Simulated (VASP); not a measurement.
Runs of VASP 6.6.1 on Os. The structure is that of space group P6_3/mmc (No. 194), or close to it. The cells are those of the table. 

```csv
cell,gap on the mesh (eV),pressure (GPa)
"a = 2.734, b = 2.734, c = 4.277 Å, angles 90.0, 90.0, 120.0°, 2 atoms",none,2.3
"a = 2.752, b = 2.752, c = 4.348 Å, angles 90.0, 90.0, 120.0°, 2 atoms",none,(a)
"a = 2.734, b = 2.734, c = 4.406 Å, angles 90.0, 90.0, 120.0°, 2 atoms",none,-10.7
"a = 2.711, b = 2.711, c = 4.283 Å, angles 90.0, 90.0, 120.0°, 2 atoms",none,9.2
```

Alike in all rows: task electric field gradients; level PBEsol; potentials or basis VASP PAW PBE potentials, release 64 (Os); no spin polarisation; k mesh 15 × 15 × 9; cutoff (eV) 520; smearing fermi-dirac 0.05 eV.

Question: Estimate the missing entries.

Answer: (a) -10.6.

Caveats: the PAW data sets were made with another functional, which shifts forces and pressure a little; spin-orbit coupling is left out, which moves the levels of the heavy elements; the stress differs along the axes, from -0 to 7 GPa (at least some runs); the cell stands under tension (at least some runs); the stress differs along the axes, from -18 to -7 GPa (at least some runs); the cell stands under pressure (at least some runs).

A k mesh can miss the band edges, and the runs leave out spin-orbit coupling on Os.

A gap of «none» marks levels without a gap at the run's occupations.

Run times: 4 timed runs behind this (inputs of 2 atoms) took 39 to 57 s of wall time each, on one MPI rank of AMD EPYC (Zen 3) or Intel Xeon 8481C. Launch command: `mpirun -np 1 vasp_std > vasp.out`. The hosts were shared with other jobs.
